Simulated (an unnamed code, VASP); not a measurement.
TlCl in VASP and in the unnamed code

Contents of INCAR:

```
SYSTEM = TlCl
PREC = Accurate ; ENCUT = 500
EDIFF = 1E-7 ; ISMEAR = 0
SIGMA = 0.02 ; LREAL = .FALSE.
LASPH = .TRUE. ; NELM = 120
ALGO = Normal ; ISIF = 3
LWAVE = .FALSE. ; LCHARG = .FALSE.
GGA = PE ; IBRION = 2
NSW = 100 ; EDIFFG = -0.01
GGA_COMPAT = .FALSE. ; NELMIN = 4
```

KPOINTS

```
Automatic mesh
0
G
  8 8 8
  0 0 0
```

POSCAR

```
TlCl
1.0
    3.8374673800      0.0000000000      0.0000000000
    0.0000000000      3.8374673800      0.0000000000
    0.0000000000      0.0000000000      3.8374673800
Tl Cl
1 1
Direct
    0.0000000000      0.0000000000      0.0000000000
    0.5000000000      0.5000000000      0.5000000000
```

Input for the unnamed code:

```yaml
crystal:
  lattice:
    - [3.83746738, 0.0, 0.0]
    - [0.0, 3.83746738, 0.0]
    - [0.0, 0.0, 3.83746738]
  atoms:
    - { symbol: Tl, position: [0.0, 0.0, 0.0] }
    - { symbol: Cl, position: [0.5, 0.5, 0.5] }
basis:
  ecutwfc: 420
kpoints:
  mp_grid: { grid: [8, 8, 8] }
hamiltonian:
  xc: pbe
scf:
  occupations: { method: gaussian, width: 0.02 }
output:
  forces: true
  stress: true
  eigenvalues: true
relax:
  adjacent_minimum: "off"
  f_tol: 0.01
  max_steps: 80
  cell: { stress_tol: 0.05 }
```

Alike in both runs: task relaxation of cell and atoms; functional PBE; k mesh 8 × 8 × 8; occupations gaussian, width 0.02 eV; no spin polarisation.

|  | VASP | unnamed code |
| --- | --- | --- |
| version | VASP 6.6.1 | unnamed code |
| potentials or method | VASP PAW PBE potentials, release 64 (Tl_d, Cl) | scalar-relativistic, plane waves, PAW |
| plane-wave cutoff (eV) | 500 | 420 |
| valence electrons in the cell | 20 | 20 |

```csv
,VASP,unnamed code,unnamed code less VASP
"gap on the k mesh at the Fermi level, each at its own relaxed structure (eV)",2.20,2.19,-0.006
relaxed volume (Å³/atom),29.59,29.60,+0.008
relaxed length of the cell vector where the two differ most in proportion (Å),3.897,3.897,+0.0003
```

Neither program's run includes spin-orbit coupling.

Run times:

- unnamed code: 8.1 s of wall time on 1 thread of an Arm Neoverse V1, started by `dft run input.yaml --threads 1 --pin off --max-ram 2560MiB --backend cpu --events-out ev --progress --plain --runs-dir out`.

Each run was timed once on a shared host, so it is rough. The unnamed code's time covers its whole relaxation, of 4 steps. The unnamed code was a development build. These times show the scale of the cost.
